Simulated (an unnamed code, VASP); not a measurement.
ReBr2 in VASP and in the unnamed code

INCAR

```
SYSTEM = ReBr2
PREC = Accurate
ENCUT = 600
EDIFF = 1E-7
ISMEAR = 0
SIGMA = 0.1
LREAL = .False.
LASPH = .True.
NELM = 150
ALGO = Normal
ISIF = 3
LWAVE = .False.
LCHARG = .False.
ISPIN = 2
MAGMOM = 0.19 0 0
LORBIT = 11
LMAXMIX = 4
GGA = PE
IBRION = 2
NSW = 90
EDIFFG = -0.04
```

File KPOINTS:

```
regular mesh
0
Gamma
  4 4 4
  0 0 0
```

POSCAR

```
ReBr2
1.0
    0.0000000000      3.3036017299      3.3036017299
    3.3036017299      0.0000000000      3.3036017299
    3.3036017299      3.3036017299      0.0000000000
Re Br
1 2
Direct
    0.0000000000      0.0000000000      0.0000000000
    0.2500000000      0.2500000000      0.2500000000
    0.7500000000      0.7500000000      0.7500000000
```

Input for the unnamed code:

```yaml
crystal:
  lattice:
    - [0.0, 3.3036017299, 3.3036017299]
    - [3.3036017299, 0.0, 3.3036017299]
    - [3.3036017299, 3.3036017299, 0.0]
  atoms:
    - { symbol: Re, position: [0.0, 0.0, 0.0], spin: 0.19 }
    - { symbol: Br, position: [0.25, 0.25, 0.25] }
    - { symbol: Br, position: [0.75, 0.75, 0.75] }
basis:
  ecutwfc: 420
kpoints:
  mp_grid: { grid: [4, 4, 4] }
hamiltonian:
  xc: pbe
scf:
  occupations: { method: gaussian, width: 0.1 }
  lower_state_search: "off"
output:
  forces: true
  stress: true
  eigenvalues: true
  populations: true
magnetization:
  spin_polarized: true
relax:
  adjacent_minimum: "off"
  f_tol: 0.04
  max_steps: 70
  cell: { stress_tol: 0.4 }
```

Alike in both runs: task relaxation of cell and atoms; functional PBE; k mesh 4 × 4 × 4; occupations gaussian, width 0.1 eV; collinear spin.

|  | VASP | unnamed code |
| --- | --- | --- |
| version | VASP 6.6.1 | unnamed code |
| potentials or method | VASP PAW PBE potentials, release 64 (Re, Br) | scalar-relativistic, plane waves, PAW |
| plane-wave cutoff (eV) | 600 | 420 |
| valence electrons in the cell | 21 | 29 |

|  | VASP | unnamed code | unnamed code less VASP |
| --- | --- | --- | --- |
| gap on the k mesh at the Fermi level, each at its own relaxed structure (eV) | none | none | - |
| net moment per atom (μB) | 0.24 | 0.25 | +0.010 |
| size of the moment on the site where the two differ most (μB) | 0.62 | 0.57 | -0.055 |
| relaxed volume (Å³/atom) | 20.89 | 20.89 | 0.000 |
| relaxed length of the cell vector where the two differ most in proportion (Å) | 4.458 | 4.458 | 0.0000 |

Site moments also hang on the region over which each program counts them. A gap of «none» marks a metal or a gap that the smearing closes. VASP's potentials hold 21 valence electrons a cell and the unnamed code's 29, so a difference there can come from the potentials and not from the codes.

The k mesh is coarse, so the values compare programs but aren't converged. Spin-orbit coupling is off throughout.

Run times:

- unnamed code: 11 s of wall time on 1 thread of an Arm Neoverse V1, started by `dft run input.yaml --threads 1 --pin off --max-ram 2560MiB --backend cpu --events-out ev --progress --plain --runs-dir out`.

Each time is that of a single run on a shared host, so it is rough. The unnamed code's time covers its whole relaxation, of 4 steps. The unnamed code was a development build.
